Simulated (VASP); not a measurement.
# TaN: single point with PBE

System: TaN, a slab with vacuum.

```
Ta N
1.0
     2.92265    0.00000    0.00000
     0.00000    5.22589    0.00000
     0.00000    0.00000   24.05151
Ta N
7 7
Direct
  0.00000 0.50000 0.31183
  0.50000 0.00000 0.37455
  0.50000 0.50000 0.43728
  0.00000 0.00000 0.50000
  0.50000 0.50000 0.56272
  0.50000 0.00000 0.62545
  0.00000 0.50000 0.68817
  0.00000 0.89249 0.31183
  0.00000 0.30375 0.38569
  0.00000 0.80375 0.42614
  0.00000 0.39249 0.50000
  0.00000 0.80375 0.57386
  0.00000 0.30375 0.61431
  0.00000 0.89249 0.68817
```

```yaml
Program: VASP 6.6.1
Task: single point
Functional: PBE
Potentials_or_basis: VASP PAW PBE potentials, release 64 (Ta_pv, N)
Cutoff: 520 eV
k_mesh: 6 × 3 × 1
Occupations: gaussian, width 0.1 eV
Spin: no spin polarisation
Dipole_correction: yes
Further_INCAR_settings: ALGO = Normal; EDIFF = 1e-06; NBANDS = 69
```

```json
{
  "Largest force": "2.228 eV/Å",
  "Band gap on the k mesh": "zero (bands 56 and 57 overlap by 0.12 eV)"
}
```

Forces on the atoms (eV/Å):
```
Ta   0.000  2.009  0.314
Ta   0.000 -1.140 -1.914
Ta   0.000  0.244  0.164
Ta   0.000 -0.150  0.000
Ta   0.000  0.244 -0.164
Ta   0.000 -1.140  1.914
Ta   0.000  2.009 -0.314
N    0.000 -1.464  1.358
N    0.000  0.560 -0.443
N    0.000 -0.071  0.502
N    0.000 -0.128  0.000
N    0.000 -0.071 -0.502
N    0.000  0.560  0.443
N    0.000 -1.464 -1.358
```

Levels at points of the mesh, in eV from the Fermi level:
```
           k point  band 53  band 54  band 55  band 56  band 57  band 58  band 59  band 60
(0.00, 0.00, 0.00)    -1.80    -1.70    -1.01    -0.13    -0.11     0.04     0.22     0.50
(0.50, 0.00, 0.00)    -1.37    -1.27    -0.57    -0.02     0.89     1.13     1.16     1.61
```

Wall time 3.7 min on 1 thread of Intel(R) Xeon(R) 6975P-C (Granite Rapids), with other jobs on the host, peak memory 0.49 GiB.

Caveat: the k points lie up to 0.40 Å⁻¹ apart; spin-orbit coupling is left out, which moves the levels of the heavy elements.
